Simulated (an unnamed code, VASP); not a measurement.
# Mg3BiSb in VASP and in the unnamed code

Contents of INCAR:

```
PREC = Accurate ; ENCUT = 840
EDIFF = 1E-6 ; ISMEAR = -1
SIGMA = 0.02 ; LREAL = False
LASPH = True ; NELM = 120
ALGO = Normal ; ISIF = 2
LWAVE = False ; LCHARG = True
GGA = PE ; LELF = True
LVHAR = True ; NBANDS = 38
GGA_COMPAT = False
```

KPOINTS

```
Automatic mesh
0
Gamma
  6 6 4
```

Contents of POSCAR:

```
Mg3BiSb
1.0
    4.6161112644      0.0000000000      0.0000000000
   -2.3080556322      3.9976696216      0.0000000000
    0.0000000000      0.0000000000      7.3220464635
Mg Sb Bi
3 1 1
Direct
    0.0000000000      0.0000000000      0.0049908389
    0.3333333333      0.6666666667      0.3643664169
    0.6666666667      0.3333333333      0.6270938860
    0.6666666667      0.3333333333      0.2280596356
    0.3333333333      0.6666666667      0.7754892228
```

Input for the unnamed code:

```yaml
crystal:
  lattice:
    - [4.6161112644, 0.0, 0.0]
    - [-2.3080556322, 3.9976696216, 0.0]
    - [0.0, 0.0, 7.3220464635]
  atoms:
    - { symbol: Mg, position: [0.0, 0.0, 0.0049908389] }
    - { symbol: Mg, position: [0.3333333333, 0.6666666667, 0.3643664169] }
    - { symbol: Mg, position: [0.6666666667, 0.3333333333, 0.627093886] }
    - { symbol: Sb, position: [0.6666666667, 0.3333333333, 0.2280596356] }
    - { symbol: Bi, position: [0.3333333333, 0.6666666667, 0.7754892228] }
kpoints:
  mp_grid: { grid: [6, 6, 4] }
  band_path:
    path:
      - [0.0, 0.0, 0.0]
      - [0.5, 0.0, 0.0]
      - [0.3333333333, 0.3333333333, 0.0]
      - [0.0, 0.0, 0.5]
      - [0.5, 0.0, 0.5]
      - [0.3333333333, 0.3333333333, 0.5]
      - [-0.03125, 0.010417, 0.0]
      - [0.0, 0.416667, -0.341146]
    npoints: 1
hamiltonian:
  xc: pbe
scf:
  occupations: { method: fermi_dirac, width: 0.02 }
  n_extra_bands: 5
output:
  forces: true
  stress: true
  eigenvalues: true
  write_density: true
  write_potential: true
  elf: true
  volumetric_format: npy
```

Alike in both runs: task single point; functional PBE; k mesh 6 × 6 × 4; occupations fermi-dirac, width 0.02 eV; no spin polarisation.

```csv
,VASP,unnamed code
version,VASP 6.6.1,unnamed code
potentials or method,"VASP PAW PBE potentials, release 64 (Mg_sv, Sb_d_GW, Bi_d)","plane waves, PAW"
plane-wave cutoff (eV),840,420
valence electrons in the cell,60,60
```

|  | VASP | unnamed code | unnamed code less VASP |
| --- | --- | --- | --- |
| pressure (GPa) | 0.8 | 1.0 | +0.14 |
| traceless stress, the component that is largest in VASP (GPa) | -0.18 | -0.16 | +0.023 |
| rms of the force components (eV/Å) | 0.065 | 0.063 | -0.0013 |

Atom by atom the forces differ by 0.001 eV/Å (rms over components). The functional is the same, so the differences come from potentials, cutoffs and numerics.

Spin-orbit coupling is off throughout.

Run times:

- unnamed code: 4.7 s of wall time on 4 threads of an Arm Neoverse V1, started by `dft run input.yaml --threads 4 --pin off --max-ram 4608MiB --backend cpu --events-out ev --progress --plain --runs-dir out`.

Each run was timed once on a host shared with other jobs, which can slow it. A time includes anything else that the run computed. The unnamed code was a development build.
